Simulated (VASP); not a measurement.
A run of VASP 6.6.1 is set up as follows.

Contents of INCAR:

```
SYSTEM = BSbH2
  PREC = Accurate
  ENCUT = 420
  EDIFF = 1E-6
  ISMEAR = 0
  SIGMA = 0.02
  LREAL = .FALSE.
  LASPH = .TRUE.
  NELM = 120
  ALGO = Normal
  ISIF = 2
  LWAVE = .FALSE.
  LCHARG = .FALSE.
  LDIPOL = .TRUE.
  IDIPOL = 3
  DIPOL = 0.5 0.5 0.496
  GGA = PE
  IVDW = 12
  NBANDS = 18
  GGA_COMPAT = .FALSE.
  NELMDL = -8
```

The input KPOINTS:

```
Automatic mesh
0
G
  9 9 1
  0 0 0
```

File POSCAR:

```
BSbH2
1.0
    3.9928451398      0.0000000000      0.0000000000
   -1.9964225699      3.4579053244      0.0000000000
    0.0000000000      0.0000000000     32.0000000000
B Sb H
1 1 2
Direct
    0.3333333333      0.6666666667      0.5087649752
    0.6666666667      0.3333333333      0.4905897145
    0.3333333333      0.6666666667      0.5464819681
    0.6666666667      0.3333333333      0.4369758423
```

Potentials or basis: VASP PAW PBE potentials, release 64 (B, Sb_d_GW, H).

The run is started by

```sh
$ cat potpaw_PBE.64/B/POTCAR potpaw_PBE.64/Sb_d_GW/POTCAR potpaw_PBE.64/H/POTCAR > POTCAR
$ mpirun -np 1 vasp_std > vasp.out
```

Question: Estimate the band gap on the k mesh.

Answer: 1.63 eV.

Question: Estimate the dispersion energy per atom.

Answer: -0.085 eV.

Question: Predict the largest force.

Answer: 0.019 eV/Å.

Forces in eV/Å, atoms in the order of the input:
```
B    0.000  0.000 -0.016
Sb   0.000  0.000  0.006
H    0.000  0.000  0.019
H    0.000  0.000 -0.009
```

Caveat: the cell differs from its parent crystal (biaxial strain +0.070, then relaxed in part); spin-orbit coupling is left out, which moves the levels of the heavy elements.

The PBE+D3(BJ) single point behind this (4 atoms in its input) took 2.3 min of wall time on one MPI rank of AMD EPYC 7R43 (Zen 3). The host was shared with other jobs.
